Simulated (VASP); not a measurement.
# Hf2Mo (I4/mmm) in VASP: single point with PBE

Aim: the single point of Hf2Mo with PBE.

Everything below comes from runs of VASP 6.6.1. Logs are shortened: lines on timing, memory, paths and dates and some standing lists are left out, and cuts for length are marked.

**1. The cell of the first run**

It takes space group I4/mmm (No. 139, tetragonal). The conventional cell has a = 3.396 Å, b = 3.396 Å, c = 10.382 Å, α = 90.00°, β = 90.00°, γ = 90.00°. Hf (site symmetry 4mm) has 5 Mo at 2.85 to 3.65 Å and 9 Hf at 3.08 to 3.40 Å within 3.8 Å. Within 3.8 Å of Mo (site symmetry 4/mmm) lie 10 Hf at 2.85 to 3.65 Å and 4 Mo at 3.40 Å.

**2. Single point, PBE**

Contents of INCAR:

```
  ALGO = Normal
  EDIFF = 1E-6
  ENCUT = 500
  GGA = PE
  GGA_COMPAT = F
  ISIF = 2
  ISMEAR = 0
  LASPH = T
  LCHARG = F
  LREAL = F
  LWAVE = F
  NBANDS = 24
  NELM = 120
  PREC = Accurate
  SIGMA = 0.1
```

Contents of KPOINTS:

```
k-points
0
Gamma
  6 6 6
```

Contents of POSCAR:

```
Hf2Mo
1.0
   -1.6978313789      1.6978313789      5.1911974756
    1.6978313789     -1.6978313789      5.1911974756
    1.6978313789      1.6978313789     -5.1911974756
Hf Mo
2 1
Direct
    0.6485182483      0.6485182483      0.0000000000
    0.3514817517      0.3514817517      0.0000000000
    0.0000000000      0.0000000000      0.0000000000
```

Potentials or basis: VASP PAW PBE potentials, release 64 (Hf_pv, Mo_sv).

Command:

```sh
cat potpaw_PBE.64/Hf_pv/POTCAR potpaw_PBE.64/Mo_sv/POTCAR > POTCAR
mpirun -np 1 vasp_std > vasp.out
```

OUTCAR:

```text
EDIFF = 1E-6
   ENCUT = 500
   GGA = PE
   ISIF = 2
   ISMEAR = 0
   LASPH = T
   LREAL = F
   NELM = 120
   PREC = Accurate

 ion  position               nearest neighbor table
   1  0.649  0.649  0.000-   3 2.85   3 2.85   3 2.85   3 2.85   2 3.08   2 3.19   2 3.19   2 3.19
                             2 3.19   3 3.65
   2  0.351  0.351  0.000-   3 2.85   3 2.85   3 2.85   3 2.85   1 3.08   1 3.19   1 3.19   1 3.19
                             1 3.19   3 3.65
   3  0.000  0.000  0.000-   1 2.85   2 2.85   1 2.85   2 2.85   1 2.85   2 2.85   2 2.85   1 2.85
                             1 3.65   2 3.65

  LATTYP: Found a body centered tetragonal cell.
 ALAT       =     3.3956627578
 C/A-ratio  =     3.0575459613

  Lattice vectors:

 A1 = (  -1.6978313789,   1.6978313789,   5.1911974756)
 A2 = (   1.6978313789,  -1.6978313789,   5.1911974756)
 A3 = (   1.6978313789,   1.6978313789,  -5.1911974756)

Analysis of symmetry for initial positions (statically):
=====================================================================
 Subroutine PRICEL returns:
 Original cell was already a primitive cell.

 Routine SETGRP: Setting up the symmetry group for a
 body centered tetragonal supercell.

 Subroutine GETGRP returns: Found 16 space group operations
 (whereof 16 operations were pure point group operations)
 out of a pool of 16 trial point group operations.

The static configuration has the point symmetry D_4h.

Analysis of symmetry for dynamics (positions and initial velocities):
=====================================================================
 Subroutine PRICEL returns:
 Original cell was already a primitive cell.

 Routine SETGRP: Setting up the symmetry group for a
 body centered tetragonal supercell.

 Subroutine GETGRP returns: Found 16 space group operations
 (whereof 16 operations were pure point group operations)
 out of a pool of 16 trial point group operations.

The dynamic configuration has the point symmetry D_4h.

 Subroutine INISYM returns: Found 16 space group operations
 (whereof 16 operations are pure point group operations),
 and found     1 'primitive' translations

----------------------------------------------------------------------------------------

                                     Primitive cell

  volume of cell :      59.8572

  direct lattice vectors                    reciprocal lattice vectors
    -1.697831379  1.697831379  5.191197476     0.000000000  0.294493320  0.096316891
     1.697831379 -1.697831379  5.191197476     0.294493320  0.000000000  0.096316891
     1.697831379  1.697831379 -5.191197476     0.294493320  0.294493320  0.000000000

  length of vectors
     5.719597365  5.719597365  5.719597365     0.309843927  0.309843927  0.416476448

  position of ions in fractional coordinates (direct lattice)
     0.648518248  0.648518248  0.000000000
     0.351481752  0.351481752  0.000000000
     0.000000000  0.000000000  0.000000000

  ion indices of the primitive-cell ions
   primitive index   ion index
                 1           1
                 2           2
                 3           3

----------------------------------------------------------------------------------------

 KPOINTS: k-points

Automatic generation of k-mesh.
 Grid dimensions read from file:
 generate k-points for:    6    6    6

 Generating k-lattice:

  Cartesian coordinates                     Fractional coordinates (reciprocal lattice)
     0.000000000  0.049082220  0.016052815     0.166666667  0.000000000  0.000000000
     0.049082220  0.000000000  0.016052815     0.000000000  0.166666667  0.000000000
     0.049082220  0.049082220  0.000000000     0.000000000  0.000000000  0.166666667

  Length of vectors
     0.051640655  0.051640655  0.069412741

  Shift w.r.t. Gamma in fractional coordinates (k-lattice)
     0.000000000  0.000000000  0.000000000

 Subroutine IBZKPT returns following result:
 ===========================================

 Found     30 irreducible k-points:

 Following reciprocal coordinates:
            Coordinates               Weight
  0.000000  0.000000  0.000000      1.000000
  0.166667  0.000000  0.000000      8.000000
  0.333333  0.000000 -0.000000      8.000000
  0.500000  0.000000 -0.000000      4.000000
  0.166667  0.166667  0.000000      8.000000
  0.333333  0.166667 -0.000000     16.000000
[... 16 lines left out ...]
 -0.333333 -0.333333  0.166667      8.000000
 -0.166667 -0.333333  0.166667      8.000000
 [... further k-points ...]
   k-points           NKPTS =     30   k-points in BZ     NKDIM =     30   number of bands    NBANDS=     24
   number of dos      NEDOS =    301   number of ions     NIONS =      3
   total plane-waves  NPLWV =  74088
   dimension x,y,z NGX =    42 NGY =   42 NGZ =   42
   dimension x,y,z NGXF=    84 NGYF=   84 NGZF=   84
   ions per type =               2   1
   NGX,Y,Z   is equivalent  to a cutoff of  12.21, 12.21, 12.21 a.u.
   NGXF,Y,Z  is equivalent  to a cutoff of  24.42, 24.42, 24.42 a.u.
 SYSTEM =  unknown system
   PREC   = accura    normal or accurate (medium, high low for compatibility)
   ISTART =      0    job   : 0-new  1-cont  2-samecut
   ICHARG =      2    charge: 1-file 2-atom 10-const
   ISPIN  =      1    spin polarized calculation?
   LNONCOLLINEAR =      F non collinear calculations
   LSORBIT =      F    spin-orbit coupling
   LASPH  =      T    aspherical Exc in radial PAW
   ENCUT  =  500.0 eV  36.75 Ry    6.06 a.u.  10.43 10.43 10.43*2*pi/ulx,y,z
   NELM   =    120;   NELMIN=  2; NELMDL= -5     # of ELM steps
   EDIFF  = 0.1E-05   stopping-criterion for ELM
   LREAL  =      F    real-space projection
   EDIFFG = 0.1E-04   stopping-criterion for IOM
   NSW    =      0    number of steps for IOM
   IBRION =     -1    ionic relax: 0-MD 1-quasi-New 2-CG
   NFREE  =      0    steps in history (QN), initial steepest desc. (CG)
   ISIF   =      2    stress and relaxation
   ISYM   =      2    0-nonsym 1-usesym 2-fastsym
   POTIM  = 0.5000    time-step for ionic-motion
   TEBEG  =    0.0;   TEEND  =   0.0 temperature during run
   PSTRESS=    0.0 pullay stress
   NELECT =      34.0000    total number of electrons
   NUPDOWN=      -1.0000    fix difference up-down
   EMIN   =  10.00;   EMAX   =-10.00  energy-range for DOS
   EFERMI =   0.00;   METHOD = LEGACY
   ISMEAR =     0;   SIGMA  =   0.10  broadening in eV -4-tet -1-fermi 0-gaus
   EFERMI_NEDOS =   21; number of points for ismear=-14 and -15
   IALGO  =     38    algorithm
   IMIX   =      4    mixing-type and parameters
     AMIX     =   0.40;   BMIX     =  1.00
     AMIX_MAG =   1.60;   BMIX_MAG =  1.00
  volume/ion in A,a.u.               =      19.95       134.65
  Fermi-wavevector in a.u.,A,eV,Ry     =   1.355800  2.562090 25.010138  1.838193
  Thomas-Fermi vector in A             =   2.482857
   LORBIT       =      0    0 simple, 1 ext, 2 COOP (PROOUT), +10 PAW based schemes
   GGA     = PE    functional components
   LHFCALC =     F    Hartree Fock is set to
   AEXX    =    0.0000 exact exchange contribution
   IVDW    =     0    specifies the selected vdW correction
   LEPSILON=     F    determine dielectric tensor
   LRPA    =     F    only Hartree local field effects (RPA)
 non-spin polarized calculation
 Gauss-broadening in eV      SIGMA  =   0.10
  energy-cutoff  :      500.00
  volume of cell :       59.86
 maximum number of plane-waves:      1551
 NGX is ok and might be reduce to    42

 number of electron      34.0000000 magnetization

 Free energy of the ion-electron system (eV)
  ---------------------------------------------------
  ext. energy  EPLUGINS =         0.00000000
  ---------------------------------------------------
  free energy    TOTEN  =       -30.81327660 eV

  energy without entropy =      -30.79104580  energy(sigma->0) =      -30.80216120

 E-fermi :   6.4426     XC(G=0): -11.8619

 val. band max:        6.4386084332   @ k =   0.3333   0.1667  -0.0000
 cond. band min:       6.4537606891   @ k =  -0.1667   0.1667   0.0000
 fundamental gap:      0.0151522559
 Fermi energy:         6.4426021230

 k-point     1 :       0.0000    0.0000    0.0000
  band No.  band energies     occupation
      1     -53.5088      2.00000
      2     -27.6798      2.00000
      3     -27.6034      2.00000
      4     -27.6034      2.00000
      5     -23.9530      2.00000
      6     -23.5592      2.00000
[... 16 lines left out ...]
     23       9.4416      0.00000
     24      10.1788      0.00000

 k-point     2 :       0.1667    0.0000    0.0000
  band No.  band energies     occupation
      1     -53.5069      2.00000
      2     -27.6823      2.00000
      3     -27.6396      2.00000
      4     -27.5956      2.00000
      5     -23.9130      2.00000
      6     -23.6081      2.00000
[... 16 lines left out ...]
     23       9.5415      0.00000
     24      10.4066      0.00000

 k-point     3 :       0.3333    0.0000   -0.0000
  band No.  band energies     occupation
      1     -53.5033      2.00000
      2     -27.7098      2.00000
      3     -27.6871      2.00000
      4     -27.5798      2.00000
      5     -23.8540      2.00000
      6     -23.7291      2.00000
[... 16 lines left out ...]
     23       9.4731      0.00000
     24      10.3552      0.00000

 k-point     4 :       0.5000    0.0000   -0.0000
  band No.  band energies     occupation
      1     -53.5014      2.00000
      2     -27.7437      2.00000
      3     -27.6894      2.00000
      4     -27.5719      2.00000
      5     -23.8396      2.00000
      6     -23.8078      2.00000
[... 16 lines left out ...]
     23      10.3016      0.00000
     24      10.8793      0.00000

 k-point     5 :       0.1667    0.1667    0.0000
  band No.  band energies     occupation
      1     -53.5050      2.00000
      2     -27.6807      2.00000
      3     -27.6371      2.00000
      4     -27.6291      2.00000
      5     -23.8741      2.00000
      6     -23.6171      2.00000
[... 451 lines left out ...]
 k-point    22 :      -0.1667    0.5000    0.1667
  band No.  band energies     occupation
      1     -53.5033      2.00000
      2     -27.7091      2.00000
      3     -27.6854      2.00000
      4     -27.5800      2.00000
      5     -23.8350      2.00000
      6     -23.7450      2.00000
[... 16 lines left out ...]
     23      10.0691      0.00000
     24      10.2452      0.00000

 k-point    23 :      -0.3333   -0.3333    0.1667
  band No.  band energies     occupation
      1     -53.5050      2.00000
      2     -27.6787      2.00000
      3     -27.6378      2.00000
      4     -27.6287      2.00000
      5     -23.8026      2.00000
      6     -23.6445      2.00000
[... 16 lines left out ...]
     23       9.7975      0.00000
     24      10.3299      0.00000

 k-point    24 :      -0.1667   -0.3333    0.1667
  band No.  band energies     occupation
      1     -53.5069      2.00000
      2     -27.6804      2.00000
      3     -27.6395      2.00000
      4     -27.5959      2.00000
      5     -23.8562      2.00000
      6     -23.6239      2.00000
[... 16 lines left out ...]
     23       9.9225      0.00000
     24      10.1080      0.00000

 [... further k-points ...]
[... 5 lines left out ...]
  --------------------------------------------------------------------------------------
  -------------------------------------------------------------------------------------
  Total       -0.1495697     -0.1495697     -0.0453891      0.0000000      0.0000000      0.0000000
  in kB       -4.0034801     -4.0034801     -1.2149136      0.0000000      0.0000000      0.0000000
  external PRESSURE =      -3.0739579 kB  Pullay stress =       0.0000000 kB

 VOLUME and BASIS-vectors are now :
 -----------------------------------------------------------------------------
  energy-cutoff  :      500.00
  volume of cell :       59.86
      direct lattice vectors                 reciprocal lattice vectors
    -1.697831379  1.697831379  5.191197476     0.000000000  0.294493320  0.096316891
     1.697831379 -1.697831379  5.191197476     0.294493320  0.000000000  0.096316891
     1.697831379  1.697831379 -5.191197476     0.294493320  0.294493320  0.000000000

 POSITION                                       TOTAL-FORCE (eV/Angst)
 -----------------------------------------------------------------------------------
      0.00000      0.00000      6.73317        -0.000000     -0.000000     -0.053158
      0.00000      0.00000      3.64922         0.000000      0.000000      0.053158
      0.00000      0.00000      0.00000         0.000000      0.000000     -0.000000
 -----------------------------------------------------------------------------------
    total drift:                               -0.000000      0.000000      0.000000

  FREE ENERGIE OF THE ION-ELECTRON SYSTEM (eV)
  ---------------------------------------------------
  free  energy   TOTEN  =       -30.8132766000 eV

  energy  without entropy=      -30.7910457978  energy(sigma->0) =      -30.80216120
```

Wall time 2.6 min (1 thread of Intel Xeon 8481C, shared host); peak memory 0.27 GiB.

Results:

```yaml
Free_energy: -30.8133 eV
Pressure: -0.3 GPa
Largest_force: 0.053 eV/Å
Band_gap_on_the_k_mesh: zero (bands 17 and 18 overlap by 0.63 eV)
```

Forces on the atoms (eV/Å):
```
Hf   0.000  0.000 -0.053
Hf   0.000  0.000  0.053
Mo   0.000  0.000  0.000
```

Stress tensor (GPa, compression positive):
```
-0.40  0.00  0.00
 0.00 -0.40  0.00
 0.00  0.00 -0.12
```

Caveat: spin-orbit coupling is left out, which moves the levels of the heavy elements.
